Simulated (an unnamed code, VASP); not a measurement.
# Two plane-wave programs on K3Pb

```xyz
4
Lattice="0.0000 4.5215 4.5215 4.5215 0.0000 4.5215 4.5215 4.5215 0.0000" Properties=species:S:1:pos:R:3 pbc="T T T"
K     2.2608    2.2608    2.2608
K     4.5215    4.5215    4.5215
K     6.7823    6.7823    6.7823
Pb    0.0000    0.0000    0.0000
```

Alike in both runs: functional PBE; k mesh 10 × 10 × 10; occupations gaussian, width 0.1 eV; no spin polarisation.

The unnamed code relaxed the structure, and its values are those at the end. VASP's run is a single point on that final structure, the one shown.

|  | VASP | unnamed code |
| --- | --- | --- |
| version | VASP 6.6.1 | unnamed code |
| potentials or method | VASP PAW PBE potentials, release 64 (K_sv, Pb_d) | scalar-relativistic, plane waves, PAW |
| plane-wave cutoff (eV) | 520 | 420 |
| valence electrons in the cell | 41 | 41 |

```csv
,VASP,unnamed code,unnamed code less VASP
gap on the k mesh at the Fermi level (eV),none,none,-
pressure (GPa),0.0,0.0,+0.01
```

A gap of «none» marks a metal or a gap that the smearing closes.

Spin-orbit coupling is off throughout.

How long it took:

- unnamed code: 10 s of wall time on 1 thread of an AMD EPYC 9R45 (Zen 5), started by `dft run input.yaml --threads 1 --pin off --max-ram 2048MiB --backend cpu --events-out ev --progress --plain --runs-dir out`.

Each run was timed once on a shared host, so it is rough. The unnamed code's time covers its whole relaxation, of 2 steps. The unnamed code was a development build.
